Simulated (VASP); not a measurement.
Write the native input for VASP 6.6.1 that does the following.

* Task: single point
* Functional: PBE
* Potentials or basis: VASP PAW PBE potentials, release 64 (Hf_pv, Si)
* Cutoff: 500 eV
* k mesh: 13 × 13 × 13
* Occupations: fermi-dirac, width 0.05 eV
* Spin: no spin polarisation
* Dipole correction: no
* Further INCAR settings: ALGO = Normal; EDIFF = 1e-06; NBANDS = 14

The structure of HfSi (CsCl type) lies in POSCAR:

```
HfSi
1.0
    3.1183508200      0.0000000000      0.0000000000
    0.0000000000      3.1183508200      0.0000000000
    0.0000000000      0.0000000000      3.1183508200
Hf Si
1 1
Direct
    0.0000000000      0.0000000000      0.0000000000
    0.5000000000      0.5000000000      0.5000000000
```

These files were run (other wordings do the same):

INCAR

```
PREC = Accurate
ENCUT = 500
EDIFF = 1E-6
ISMEAR = -1
SIGMA = 0.05
LREAL = F
LASPH = T
NELM = 120
ALGO = Normal
ISIF = 2
LWAVE = F
LCHARG = T
GGA = PE
LELF = T
LVHAR = T
NBANDS = 14
GGA_COMPAT = F
```

KPOINTS

```
regular mesh
0
Gamma
  13 13 13
```

Potentials or basis: VASP PAW PBE potentials, release 64 (Hf_pv, Si).

Launch:

```sh
$ cat potpaw_PBE.64/Hf_pv/POTCAR potpaw_PBE.64/Si/POTCAR > POTCAR
$ mpirun -np 1 vasp_std > vasp.out
```

It gave:

```
Pressure               : 27.1 GPa
Band gap on the k mesh : zero (bands 7 and 8 overlap by 2.95 eV)
```

Caveat: the cell stands under pressure; spin-orbit coupling is left out, which moves the levels of the heavy elements.

Wall time 20 s on 1 thread of Intel(R) Xeon(R) Processor (Emerald Rapids), on a shared host, peak memory 0.16 GiB.
